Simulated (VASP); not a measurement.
Input of a VASP 6.6.1 run:

The input INCAR:

```
SYSTEM = SrNi3
  PREC = Accurate
  ENCUT = 520
  EDIFF = 1E-7
  ISMEAR = 0
  SIGMA = 0.05
  LREAL = .FALSE.
  LASPH = .TRUE.
  NELM = 150
  ALGO = Fast
  ISIF = 2
  LWAVE = .FALSE.
  LCHARG = .FALSE.
  ISPIN = 2
  MAGMOM = 0 0.44 0.44 0.44
  LORBIT = 11
  LMAXMIX = 4
  GGA = PE
  NBANDS = 32
```

KPOINTS

```
regular mesh
0
G
  8 8 8
  0 0 0
```

The input POSCAR:

```
SrNi3
1.0
    3.9946464758      0.0000000000      0.0000000000
    0.0000000000      3.9946464758      0.0000000000
    0.0000000000      0.0000000000      3.9946464758
Sr Ni
1 3
Direct
    0.0000000000      0.0000000000      0.0000000000
    0.0000000000      0.5000000000      0.5000000000
    0.5000000000      0.5000000000      0.0000000000
    0.5000000000      0.0000000000      0.5000000000
```

Potentials or basis: VASP PAW PBE potentials, release 64 (Sr_sv, Ni).

Run with:

```bash
$ cat potpaw_PBE.64/Sr_sv/POTCAR potpaw_PBE.64/Ni/POTCAR > POTCAR
$ mpirun -np 1 vasp_std > vasp.out
```

(1) What does it give for the net moment?

(2) What does it give for the pressure?

Answers

(1) 1.08 μB per cell.

(2) 0.6 GPa.

Run time: the PBE single point behind this (4 atoms in its input) took 3 min of wall time on one MPI rank of Intel Xeon Platinum 8488C (Sapphire Rapids). The host was shared with other jobs, which can slow a run.
